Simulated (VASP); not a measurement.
Runs of VASP 6.6.1 on Ti3Al5. The structure is that of space group P4/mmm (No. 123), or close to it. The cells are those of the table. 

```csv
cell,further INCAR settings,gap on the mesh (eV),pressure (GPa),largest force (eV/Å)
"a = 4.077, b = 4.077, c = 8.089 Å, 8 atoms",ALGO = Fast; EDIFF = 1e-07; NBANDS = 36,none,(a),0.13
"a = 4.077, b = 4.077, c = 8.712 Å, 8 atoms",ALGO = Fast; EDIFF = 1e-06; NBANDS = 36,none,-12.6,0.16
"a = 3.980, b = 3.980, c = 8.297 Å, 8 atoms",ALGO = Fast; EDIFF = 1e-07; NBANDS = 36,none,-5.1,0.07
"a = 4.077, b = 4.077, c = 8.504 Å, 8 atoms",ALGO = Fast; EDIFF = 1e-07; NBANDS = 36,none,-11.0,0.14
"a = 3.883, b = 3.883, c = 8.712 Å, 8 atoms",ALGO = Fast; EDIFF = 1e-06; NBANDS = 36,none,(b),0.05
```

Alike in all rows: task single point; level PBEsol; potentials or basis VASP PAW PBE potentials, release 64 (Ti_sv, Al); no spin polarisation; k mesh 10 × 10 × 6; cutoff (eV) 520; smearing gaussian 0.15 eV.

Problem. Estimate the missing entries.

Solution. (a) -7.0; (b) -4.9.

Caveats: the PAW data sets were made with another functional, which shifts forces and pressure a little; the cell stands under tension (at least some runs); the stress differs along the axes, from -9 to -2 GPa (at least some runs); the stress differs along the axes, from -10 to -3 GPa (at least some runs).

A gap of «none» marks levels without a gap at the run's occupations.

Time and hardware: 5 timed runs behind this (PBEsol single point; inputs of 8 atoms) took 8.5 to 27 min of wall time each (median 9.8 min), on one MPI rank of AMD EPYC 9R45 (Zen 5) or Intel Xeon Platinum 8259CL (Skylake/Cascade Lake). Launch command: `mpirun -np 1 vasp_std > vasp.out`. The hosts were shared, so the times are rough.
